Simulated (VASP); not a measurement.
Write the native input for VASP 6.6.1 that does the following.

| Property | Result |
| --- | --- |
| Task | single point |
| Functional | PBEsol |
| Potentials or basis | VASP PAW PBE potentials, release 64 (Ir, Mo_sv) |
| Cutoff | 520 eV |
| k mesh | 11 × 11 × 11 |
| Occupations | fermi-dirac, width 0.05 eV |
| Spin | no spin polarisation |
| Dipole correction | no |
| Further INCAR settings | ALGO = Fast; EDIFF = 1e-06; NBANDS = 33 |

The structure of MoIr4 lies in POSCAR:

```
MoIr4
1.0
    1.3575844046      0.7838017215     11.1615721858
   -1.3575844046      0.7838017215     11.1615721858
    0.0000000000     -1.5676034429     11.1615721858
Ir Mo
4 1
Direct
    0.6002483790      0.6002483790      0.6002483790
    0.1993539431      0.1993539431      0.1993539431
    0.8006460569      0.8006460569      0.8006460569
    0.3997516210      0.3997516210      0.3997516210
    0.0000000000      0.0000000000      0.0000000000
```

The input as run:

INCAR

```
ALGO = Fast
EDIFF = 1E-6
ENCUT = 520
GGA = PS
ISIF = 2
ISMEAR = -1
LASPH = True
LCHARG = True
LELF = True
LREAL = False
LVHAR = True
LWAVE = False
NBANDS = 33
NELM = 100
PREC = Accurate
SIGMA = 0.05
```

KPOINTS

```
k-points
0
Gamma
  11 11 11
```

Potentials or basis: VASP PAW PBE potentials, release 64 (Ir, Mo_sv).

Command:

```sh
$ cat potpaw_PBE.64/Ir/POTCAR potpaw_PBE.64/Mo_sv/POTCAR > POTCAR
$ mpirun -np 1 vasp_std > vasp.out
```

Results of the run:

```json
{
 "Pressure": "1.1 GPa",
 "Largest force": "0.029 eV/Å",
 "Band gap on the k mesh": "zero (bands 25 and 26 overlap by 2.53 eV)"
}
```

Caveat: the PAW data sets were made with another functional, which shifts forces and pressure a little; spin-orbit coupling is left out, which moves the levels of the heavy elements.

It took 76 min on 1 thread of Intel(R) Xeon(R) 6975P-C (Granite Rapids) (shared host), peak memory 1.4 GiB.
